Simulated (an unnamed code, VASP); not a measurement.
# One calculation of Hg4S3O, two programs

File POSCAR:

```
Hg4S3O
1.0
    5.8025403756      0.0000000000      0.0000000000
    0.0000000000      5.8025403756      0.0000000000
    0.0000000000      0.0000000000      5.8025403756
O Hg S
1 4 3
Direct
    0.0000000000      0.0000000000      0.0000000000
    0.7688820100      0.7688820100      0.7688820100
    0.2311179900      0.2311179900      0.7688820100
    0.2311179900      0.7688820100      0.2311179900
    0.7688820100      0.2311179900      0.2311179900
    0.5000000000      0.5000000000      0.0000000000
    0.5000000000      0.0000000000      0.5000000000
    0.0000000000      0.5000000000      0.5000000000
```

The input INCAR.step1:

```
SYSTEM = Hg4S3O
PREC = Accurate
ENCUT = 520
ISMEAR = -1
SIGMA = 0.02
LREAL = .False.
LASPH = .True.
NELM = 80
NBANDS = 46
GGA = PE
ALGO = Normal
EDIFF = 1E-4
LWAVE = .True.
LCHARG = .False.
```

The input INCAR.step2:

```
SYSTEM = Hg4S3O
PREC = Accurate
ENCUT = 520
EDIFF = 1E-6
ISMEAR = -1
SIGMA = 0.02
LREAL = .False.
LASPH = .True.
NELM = 80
ALGO = Normal
ISIF = 2
LWAVE = .False.
LCHARG = .False.
METAGGA = R2SCAN
LMIXTAU = .True.
NBANDS = 46
ISTART = 1
```

Contents of KPOINTS:

```
Automatic mesh
0
Gamma
  4 4 4
  0 0 0
```

Input for the unnamed code:

```yaml
crystal:
  lattice:
    - [5.8025403756, 0.0, 0.0]
    - [0.0, 5.8025403756, 0.0]
    - [0.0, 0.0, 5.8025403756]
  atoms:
    - { symbol: O, position: [0.0, 0.0, 0.0] }
    - { symbol: Hg, position: [0.76888201, 0.76888201, 0.76888201] }
    - { symbol: S, position: [0.5, 0.5, 0.0] }
    - { symbol: Hg, position: [0.23111799, 0.23111799, 0.76888201] }
    - { symbol: S, position: [0.5, 0.0, 0.5] }
    - { symbol: Hg, position: [0.23111799, 0.76888201, 0.23111799] }
    - { symbol: S, position: [0.0, 0.5, 0.5] }
    - { symbol: Hg, position: [0.76888201, 0.23111799, 0.23111799] }
kpoints:
  mp_grid: { grid: [4, 4, 4] }
hamiltonian:
  xc: r2scan
scf:
  occupations: { method: fermi_dirac, width: 0.02 }
  n_extra_bands: 6
output:
  forces: true
  stress: true
  eigenvalues: true
```

Alike in both runs: task single point; functional r2SCAN; k mesh 4 × 4 × 4; occupations fermi-dirac, width 0.02 eV; no spin polarisation.

|  | VASP | unnamed code |
| --- | --- | --- |
| version | VASP 6.6.1 | unnamed code |
| potentials or method | VASP PAW PBE potentials, release 64 (O, Hg, S) | plane waves, PAW |
| plane-wave cutoff (eV) | 520 | 500 |
| valence electrons in the cell | 72 | 104 |

```tsv
	VASP	unnamed code	unnamed code less VASP
pressure (GPa)	-1.4	-1.8	-0.37
rms of the force components (eV/Å)	0.020	0.003	-0.0171
```

VASP's potentials were made for PBE, not for r2SCAN. VASP's potentials hold 72 valence electrons a cell and the unnamed code's 104, so a difference there can come from the potentials and not from the codes.

Spin-orbit coupling is off throughout.

How long it took:

|  | unnamed code | VASP |
| --- | --- | --- |
| wall time | 10 s | not given |
| run on | 2 threads | 1 core |
| processor | Arm Neoverse V2 | AMD EPYC 9R45 (Zen 5) |
| launch command | `dft run input.yaml --threads 2 --pin off --max-ram 3686MiB --backend cpu --events-out ev --progress --plain --runs-dir out` | `mpirun -np 1 vasp_std > vasp.out` |

Each time is that of a single run on a shared host, so it is rough. A time includes anything else that the run computed. The unnamed code was a development build. These times show the scale of the cost.
